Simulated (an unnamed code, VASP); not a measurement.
**Two plane-wave programs on B**

Contents of POSCAR:

```
B
1.0
    2.4492492791      1.4140747306      4.1816907384
   -2.4492492791      1.4140747306      4.1816907384
    0.0000000000     -2.8281494612      4.1816907384
B
12
Direct
    0.0102816520      0.6540688529      0.0102816520
    0.0102816520      0.0102816520      0.6540688529
    0.6540688529      0.0102816520      0.0102816520
    0.9897183480      0.3459311471      0.9897183480
    0.3459311471      0.9897183480      0.9897183480
    0.9897183480      0.9897183480      0.3459311471
    0.2210351401      0.6306102233      0.2210351401
    0.2210351401      0.2210351401      0.6306102233
    0.6306102233      0.2210351401      0.2210351401
    0.7789648599      0.3693897767      0.7789648599
    0.3693897767      0.7789648599      0.7789648599
    0.7789648599      0.7789648599      0.3693897767
```

File INCAR.step1:

```
  ALGO = Normal
  EDIFF = 1E-5
  ENCUT = 520
  GGA = PE
  ISIF = 2
  ISMEAR = -1
  KPAR = 4
  LASPH = T
  LCHARG = F
  LREAL = F
  LWAVE = T
  NBANDS = 30
  NELM = 60
  PREC = Accurate
  SIGMA = 0.01
```

INCAR.step2

```
  ALGO = Normal
  EDIFF = 1E-6
  ENCUT = 520
  GGA = PE
  HFSCREEN = 0.2079
  ISIF = 2
  ISMEAR = -1
  ISTART = 1
  KPAR = 4
  LASPH = T
  LCHARG = F
  LHFCALC = T
  LREAL = F
  LWAVE = F
  NBANDS = 30
  NELM = 60
  PREC = Accurate
  PRECFOCK = Fast
  SIGMA = 0.01
```

The input KPOINTS:

```
k-points
0
Gamma
  5 5 5
```

Input for the unnamed code:

```yaml
crystal:
  lattice:
    - [2.4492492791, 1.4140747306, 4.1816907384]
    - [-2.4492492791, 1.4140747306, 4.1816907384]
    - [0.0, -2.8281494612, 4.1816907384]
  atoms:
    - { symbol: B, position: [0.010281652, 0.6540688529, 0.010281652] }
    - { symbol: B, position: [0.010281652, 0.010281652, 0.6540688529] }
    - { symbol: B, position: [0.6540688529, 0.010281652, 0.010281652] }
    - { symbol: B, position: [0.989718348, 0.3459311471, 0.989718348] }
    - { symbol: B, position: [0.3459311471, 0.989718348, 0.989718348] }
    - { symbol: B, position: [0.989718348, 0.989718348, 0.3459311471] }
    - { symbol: B, position: [0.2210351401, 0.6306102233, 0.2210351401] }
    - { symbol: B, position: [0.2210351401, 0.2210351401, 0.6306102233] }
    - { symbol: B, position: [0.6306102233, 0.2210351401, 0.2210351401] }
    - { symbol: B, position: [0.7789648599, 0.3693897767, 0.7789648599] }
    - { symbol: B, position: [0.3693897767, 0.7789648599, 0.7789648599] }
    - { symbol: B, position: [0.7789648599, 0.7789648599, 0.3693897767] }
basis:
  ecutwfc: 420
  xc_grid: 2
hamiltonian:
  xc: hse06
  pseudopotentials: { kind: paw, paw: { folder: soft_1 } }
kpoints:
  mp_grid: { grid: [5, 5, 5] }
scf:
  occupations: { method: fermi_dirac, width: 0.01 }
  max_iter: 150
output:
  forces: true
  stress: true
checkpoint:
  write: "../hse06.run"
  compress: false
  write_wavefunctions: false
  write_every: 100000
```

Alike in both runs: task single point; functional HSE06; k mesh 5 × 5 × 5; occupations fermi-dirac, width 0.01 eV; no spin polarisation.

```csv
,VASP,unnamed code
version,VASP 6.6.1,unnamed code
potentials or method,"VASP PAW PBE potentials, release 64 (B)",plane-wave PAW DFT
plane-wave cutoff (eV),520,420
valence electrons in the cell,36,36
```

|  | VASP | unnamed code | unnamed code less VASP |
| --- | --- | --- | --- |
| gap on the k mesh at the Fermi level (eV) | 2.06 | 2.06 | +0.002 |
| pressure (GPa) | -3.1 | -3.2 | -0.09 |
| traceless stress, the component that is largest in VASP (GPa) | 0.17 | 0.16 | -0.004 |
| rms of the force components (eV/Å) | 0.058 | 0.065 | +0.0071 |

Atom by atom the forces differ by 0.008 eV/Å (rms over components). The unnamed code's warnings: stress exchange threshold loose, stress scf threshold loose.

Cost of the runs:

|  | unnamed code | VASP |
| --- | --- | --- |
| wall time | 33 s | not given |
| run on | 2 threads | 4 cores (one MPI rank each) |
| processor | AMD EPYC 7R13 (Zen 3) | Intel Xeon 6975P-C (Granite Rapids) |
| GPUs | 1 NVIDIA H100 GPU | none |
| launch command | not recorded | `mpirun -np 4 vasp_std > vasp.out` |

Each run was timed once on a host shared with other jobs, which can slow it. A time includes anything else that the run computed. The unnamed code was a development build.
